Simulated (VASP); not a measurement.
# Ca4SiF10 in VASP: single point with PBE

Aim: the single point of Ca4SiF10 with PBE.

All numbers are computed with VASP 6.6.1; they aren't measurements. Logs are shortened: lines on timing, memory, paths and dates and some standing lists are left out, and cuts for length are marked.

### Step 1. The cell of the first run

The cell holds a slab with vacuum, 15 atoms: a = 5.462 Å, b = 5.462 Å, c = 15.097 Å, α = 90.00°, β = 90.00°, γ = 90.00°.

### Step 2. Single point, PBE

The input, INCAR:

```
PREC = Accurate
ENCUT = 520
EDIFF = 1E-6
ISMEAR = 0
SIGMA = 0.05
LREAL = F
LASPH = T
NELM = 120
ALGO = Normal
ISIF = 2
LWAVE = F
LCHARG = F
GGA = PE
NBANDS = 70
GGA_COMPAT = F
NELMDL = -8
```

The input, KPOINTS:

```
regular mesh
0
Gamma
  2 2 1
```

The input, POSCAR:

```
Ca4SiF10
1.0
    5.4620000000      0.0000000000      0.0000000000
    0.0000000000      5.4620000000      0.0000000000
    0.0000000000      0.0000000000     15.0965000000
Ca F Si
4 10 1
Direct
    0.0000000000      0.0000000000      0.0662405193
    0.0106373123      0.4530135482      0.2554208591
    0.4815393629     -0.0606232149      0.2336941675
    0.5000000000      0.5000000000      0.0662405193
    0.3174864518      0.6615627975      0.3477218561
    0.3309831564      0.2408822776      0.3503974431
    0.2646852801      0.2361177224      0.1610850859
    0.1797832296      0.7247112779      0.1600020535
    0.6518507873      0.5710763457      0.2030082469
    0.8822975101      0.3769306115      0.0436309741
    0.8507564995      0.0838044672      0.2492430696
    0.7314459905      0.5763224094      0.3804854105
    0.6277035884      0.2233438301      0.4631203259
    0.3400267301      0.5478685463      0.5003129865
    0.4781627609      0.4441140608      0.4157357666
```

Potentials or basis: VASP PAW PBE potentials, release 64 (Ca_sv, F, Si).

Started as:

```sh
cat potpaw_PBE.64/Ca_sv/POTCAR potpaw_PBE.64/F/POTCAR potpaw_PBE.64/Si/POTCAR > POTCAR
mpirun -np 1 vasp_std > vasp.out
```

OUTCAR:

```text
PREC = Accurate
   ENCUT = 520
   EDIFF = 1E-6
   ISMEAR = 0
   LREAL = F
   LASPH = T
   NELM = 120
   ISIF = 2
   GGA = PE
   NELMDL = -8

 ion  position               nearest neighbor table
   1  0.000  0.000  0.066-  10 2.18   8 2.29   7 2.41
   2  0.011  0.453  0.255-  11 2.20   9 2.21   8 2.27   7 2.31   5 2.46  12 2.52
   3  0.482  0.939  0.234-  11 2.18   9 2.26   7 2.29   8 2.31   5 2.46
   4  0.500  0.500  0.066-  10 2.22   9 2.26   7 2.40
   5  0.317  0.662  0.348-  15 1.80   2 2.46   3 2.46
   6  0.331  0.241  0.350-  15 1.69
   7  0.265  0.236  0.161-   3 2.29   2 2.31   4 2.40   1 2.41
   8  0.180  0.725  0.160-   2 2.27   1 2.29   3 2.31
   9  0.652  0.571  0.203-   2 2.21   4 2.26   3 2.26
  10  0.882  0.377  0.044-   1 2.18   4 2.22
  11  0.851  0.084  0.249-   3 2.18   2 2.20
  12  0.731  0.576  0.380-  15 1.65   2 2.52
  13  0.628  0.223  0.463-  15 1.62
  14  0.340  0.548  0.500-  15 1.59
  15  0.478  0.444  0.416-  14 1.59  13 1.62  12 1.65   6 1.69   5 1.80

  LATTYP: Found a simple tetragonal cell.
 ALAT       =     5.4620000000
 C/A-ratio  =     2.7639143171

  Lattice vectors:

 A1 = (   5.4620000000,   0.0000000000,   0.0000000000)
 A2 = (   0.0000000000,   5.4620000000,   0.0000000000)
 A3 = (   0.0000000000,   0.0000000000,  15.0965000000)

Analysis of symmetry for initial positions (statically):
=====================================================================
 Subroutine PRICEL returns:
 Original cell was already a primitive cell.

 Routine SETGRP: Setting up the symmetry group for a
 simple tetragonal supercell.

 Subroutine GETGRP returns: Found  1 space group operations
 (whereof  1 operations were pure point group operations)
 out of a pool of 16 trial point group operations.

The static configuration has the point symmetry C_1 .

Analysis of symmetry for dynamics (positions and initial velocities):
=====================================================================
 Subroutine PRICEL returns:
 Original cell was already a primitive cell.

 Routine SETGRP: Setting up the symmetry group for a
 simple tetragonal supercell.

 Subroutine GETGRP returns: Found  1 space group operations
 (whereof  1 operations were pure point group operations)
 out of a pool of 16 trial point group operations.

The dynamic configuration has the point symmetry C_1 .

 Subroutine INISYM returns: Found  1 space group operations
 (whereof  1 operations are pure point group operations),
 and found     1 'primitive' translations

----------------------------------------------------------------------------------------

                                     Primitive cell

  volume of cell :     450.3806

  direct lattice vectors                    reciprocal lattice vectors
     5.462000000  0.000000000  0.000000000     0.183083120  0.000000000  0.000000000
     0.000000000  5.462000000  0.000000000     0.000000000  0.183083120  0.000000000
     0.000000000  0.000000000 15.096500000     0.000000000  0.000000000  0.066240519

  length of vectors
     5.462000000  5.462000000 15.096500000     0.183083120  0.183083120  0.066240519

  position of ions in fractional coordinates (direct lattice)
     0.000000000  0.000000000  0.066240519
     0.010637312  0.453013548  0.255420859
     0.481539363  0.939376785  0.233694167
     0.500000000  0.500000000  0.066240519
     0.317486452  0.661562797  0.347721856
     0.330983156  0.240882278  0.350397443
     0.264685280  0.236117722  0.161085086
     0.179783230  0.724711278  0.160002054
     0.651850787  0.571076346  0.203008247
     0.882297510  0.376930612  0.043630974
     0.850756500  0.083804467  0.249243070
     0.731445990  0.576322409  0.380485411
     0.627703588  0.223343830  0.463120326
     0.340026730  0.547868546  0.500312986
     0.478162761  0.444114061  0.415735767

  ion indices of the primitive-cell ions
   primitive index   ion index
                 1           1
                 2           2
                 3           3
                 4           4
                 5           5
                 6           6
                 7           7
                 8           8
                 9           9
                10          10
                11          11
                12          12
                13          13
                14          14
                15          15

----------------------------------------------------------------------------------------

 KPOINTS: regular mesh

Automatic generation of k-mesh.
 Grid dimensions read from file:
 generate k-points for:    2    2    1

 Generating k-lattice:

  Cartesian coordinates                     Fractional coordinates (reciprocal lattice)
     0.091541560  0.000000000  0.000000000     0.500000000  0.000000000  0.000000000
     0.000000000  0.091541560  0.000000000     0.000000000  0.500000000  0.000000000
     0.000000000  0.000000000  0.066240519     0.000000000  0.000000000  1.000000000

  Length of vectors
     0.091541560  0.091541560  0.066240519

  Shift w.r.t. Gamma in fractional coordinates (k-lattice)
     0.000000000  0.000000000  0.000000000

 Subroutine IBZKPT returns following result:
 ===========================================

 Found      4 irreducible k-points:

 Following reciprocal coordinates:
            Coordinates               Weight
  0.000000  0.000000  0.000000      1.000000
  0.500000  0.000000  0.000000      1.000000
  0.000000  0.500000  0.000000      1.000000
  0.500000  0.500000  0.000000      1.000000
   k-points           NKPTS =      4   k-points in BZ     NKDIM =      4   number of bands    NBANDS=     70
   number of dos      NEDOS =    301   number of ions     NIONS =     15
   total plane-waves  NPLWV = 197568
   dimension x,y,z NGX =    42 NGY =   42 NGZ =  112
   dimension x,y,z NGXF=    84 NGYF=   84 NGZF=  224
   ions per type =               4  10   1
   NGX,Y,Z   is equivalent  to a cutoff of  12.78, 12.78, 12.33 a.u.
   NGXF,Y,Z  is equivalent  to a cutoff of  25.57, 25.57, 24.67 a.u.
 SYSTEM =  unknown system
   PREC   = accura    normal or accurate (medium, high low for compatibility)
   ISTART =      0    job   : 0-new  1-cont  2-samecut
   ICHARG =      2    charge: 1-file 2-atom 10-const
   ISPIN  =      1    spin polarized calculation?
   LNONCOLLINEAR =      F non collinear calculations
   LSORBIT =      F    spin-orbit coupling
   LASPH  =      T    aspherical Exc in radial PAW
   ENCUT  =  520.0 eV  38.22 Ry    6.18 a.u.  10.16 10.16 28.07*2*pi/ulx,y,z
   NELM   =    120;   NELMIN=  2; NELMDL= -8     # of ELM steps
   EDIFF  = 0.1E-05   stopping-criterion for ELM
   LREAL  =      F    real-space projection
   EDIFFG = 0.1E-04   stopping-criterion for IOM
   NSW    =      0    number of steps for IOM
   IBRION =     -1    ionic relax: 0-MD 1-quasi-New 2-CG
   NFREE  =      0    steps in history (QN), initial steepest desc. (CG)
   ISIF   =      2    stress and relaxation
   ISYM   =      2    0-nonsym 1-usesym 2-fastsym
   POTIM  = 0.5000    time-step for ionic-motion
   TEBEG  =    0.0;   TEEND  =   0.0 temperature during run
   PSTRESS=    0.0 pullay stress
   NELECT =     114.0000    total number of electrons
   NUPDOWN=      -1.0000    fix difference up-down
   EMIN   =  10.00;   EMAX   =-10.00  energy-range for DOS
   EFERMI =   0.00;   METHOD = LEGACY
   ISMEAR =     0;   SIGMA  =   0.05  broadening in eV -4-tet -1-fermi 0-gaus
   EFERMI_NEDOS =   21; number of points for ismear=-14 and -15
   IALGO  =     38    algorithm
   IMIX   =      4    mixing-type and parameters
     AMIX     =   0.40;   BMIX     =  1.00
     AMIX_MAG =   1.60;   BMIX_MAG =  1.00
  volume/ion in A,a.u.               =      30.03       202.62
  Fermi-wavevector in a.u.,A,eV,Ry     =   1.035579  1.956961 14.591212  1.072424
  Thomas-Fermi vector in A             =   2.169929
   LORBIT       =      0    0 simple, 1 ext, 2 COOP (PROOUT), +10 PAW based schemes
   GGA     = PE    functional components
   LHFCALC =     F    Hartree Fock is set to
   AEXX    =    0.0000 exact exchange contribution
   IVDW    =     0    specifies the selected vdW correction
   LEPSILON=     F    determine dielectric tensor
   LRPA    =     F    only Hartree local field effects (RPA)
 non-spin polarized calculation
 Gauss-broadening in eV      SIGMA  =   0.05
  energy-cutoff  :      520.00
  volume of cell :      450.38
 maximum number of plane-waves:     12212
 NGX is ok and might be reduce to    42

 number of electron     113.9999997 magnetization

 Free energy of the ion-electron system (eV)
  ---------------------------------------------------
  ext. energy  EPLUGINS =         0.00000000
  ---------------------------------------------------
  free energy    TOTEN  =       -79.48001612 eV

  energy without entropy =      -79.47407062  energy(sigma->0) =      -79.47704337

 E-fermi :   1.1485     XC(G=0):  -5.5061

 val. band max:        1.1020066009   @ k =   0.5000   0.5000   0.0000
 cond. band min:       1.1949515616   @ k =   0.5000   0.0000   0.0000
 fundamental gap:      0.0929449607
 Fermi energy:         1.1484790813

 k-point     1 :       0.0000    0.0000    0.0000
  band No.  band energies     occupation
      1     -41.8642      2.00000
      2     -41.7172      2.00000
      3     -41.6894      2.00000
      4     -41.5816      2.00000
      5     -28.0297      2.00000
      6     -27.3662      2.00000
[... 61 lines left out ...]
     68       3.7372      0.00000
     69       3.8198      0.00000

 k-point     2 :       0.5000    0.0000    0.0000
  band No.  band energies     occupation
      1     -41.8635      2.00000
      2     -41.7143      2.00000
      3     -41.6922      2.00000
      4     -41.5822      2.00000
      5     -28.0257      2.00000
      6     -27.3605      2.00000
[... 61 lines left out ...]
     68       3.5939      0.00000
     69       3.7352      0.00000

 k-point     3 :       0.0000    0.5000    0.0000
  band No.  band energies     occupation
      1     -41.8635      2.00000
      2     -41.7147      2.00000
      3     -41.6917      2.00000
      4     -41.5824      2.00000
      5     -28.0170      2.00000
      6     -27.3680      2.00000
[... 61 lines left out ...]
     68       3.5313      0.00000
     69       3.7284      0.00000

 k-point     4 :       0.5000    0.5000    0.0000
  band No.  band energies     occupation
      1     -41.8633      2.00000
      2     -41.7144      2.00000
      3     -41.6917      2.00000
      4     -41.5825      2.00000
      5     -28.0145      2.00000
      6     -27.3624      2.00000
[... 61 lines left out ...]
     68       3.7448      0.00000
     69       3.7907      0.00000
 [bands above 69 left out]

------------------------ aborting loop because EDIFF is reached ----------------------------------------

  FORCE on cell =-STRESS in cart. coord.  units (eV):
  Direction    XX          YY          ZZ          XY          YZ          ZX
  --------------------------------------------------------------------------------------
  -------------------------------------------------------------------------------------
  Total        1.1452349      2.3803359      0.2663115      0.3219359     -0.0059625      0.0629609
  in kB        4.0740420      8.4677721      0.9473726      1.1452500     -0.0212110      0.2239762
  external PRESSURE =       4.4963956 kB  Pullay stress =       0.0000000 kB

 VOLUME and BASIS-vectors are now :
 -----------------------------------------------------------------------------
  energy-cutoff  :      520.00
  volume of cell :      450.38
      direct lattice vectors                 reciprocal lattice vectors
     5.462000000  0.000000000  0.000000000     0.183083120  0.000000000  0.000000000
     0.000000000  5.462000000  0.000000000     0.000000000  0.183083120  0.000000000
     0.000000000  0.000000000 15.096500000     0.000000000  0.000000000  0.066240519

 POSITION                                       TOTAL-FORCE (eV/Angst)
 -----------------------------------------------------------------------------------
      0.00000      0.00000      1.00000        -0.073846      0.183588     -0.052666
      0.05810      2.47436      3.85596         0.019928      0.035334      0.028974
      2.63017      5.13088      3.52796        -0.028982      0.011708      0.017690
      2.73100      2.73100      1.00000         0.015670     -0.217342     -0.019115
      1.73411      3.61346      5.24938        -0.021373      0.027169     -0.012002
      1.80783      1.31570      5.28977        -0.034266     -0.067623     -0.070952
      1.44571      1.28967      2.43182         0.006317      0.006286     -0.008402
      0.98198      3.95837      2.41547        -0.003741     -0.013497     -0.011912
      3.56041      3.11922      3.06471        -0.009326     -0.014328      0.016153
      4.81911      2.05880      0.65868         0.026957      0.039925     -0.014848
      4.64683      0.45774      3.76270         0.029793     -0.027054      0.003871
      3.99516      3.14787      5.74400         0.112215      0.056672     -0.052368
      3.42852      1.21990      6.99150         0.097517     -0.152500      0.085071
      1.85723      2.99246      7.55298        -0.104620      0.090573      0.186860
      2.61173      2.42575      6.27616        -0.032243      0.041091     -0.096352
 -----------------------------------------------------------------------------------
    total drift:                               -0.000329      0.000236      0.000230

  FREE ENERGIE OF THE ION-ELECTRON SYSTEM (eV)
  ---------------------------------------------------
  free  energy   TOTEN  =       -79.4800161158 eV

  energy  without entropy=      -79.4740706177  energy(sigma->0) =      -79.47704337
```

Wall time 5.5 min (1 thread of Intel Xeon 8481C, shared host); peak memory 0.51 GiB.

Results:

```
Free energy            : -79.4800 eV
Largest force          : 0.233 eV/Å
Band gap on the k mesh : 0.09 eV (least direct gap 0.32 eV)
```

Forces on the atoms (eV/Å):
```
Ca  -0.074  0.184 -0.053
Ca   0.020  0.035  0.029
Ca  -0.029  0.012  0.018
Ca   0.016 -0.217 -0.019
F   -0.021  0.027 -0.012
F   -0.034 -0.068 -0.071
F    0.006  0.006 -0.008
F   -0.004 -0.013 -0.012
F   -0.009 -0.014  0.016
F    0.027  0.040 -0.015
F    0.030 -0.027  0.004
F    0.112  0.057 -0.052
F    0.098 -0.152  0.085
F   -0.105  0.091  0.187
Si  -0.032  0.041 -0.096
```

Levels at points of the mesh, in eV from the valence-band top:
```csv
k point,band 55,band 56,band 57,band 58,band 59,band 60
"(0.00, 0.00, 0.00)",-6.74,-6.51,-1.59,0.36,0.64,1.35
"(0.50, 0.00, 0.00)",-6.73,-6.47,-0.68,0.09,1.15,1.55
"(0.00, 0.50, 0.00)",-6.75,-6.49,-0.76,0.42,0.95,1.43
"(0.50, 0.50, 0.00)",-6.76,-6.48,0.00,0.32,0.89,1.31
```

Caveat: the k points lie up to 0.58 Å⁻¹ apart; there is no dipole correction, which matters where the two faces differ.
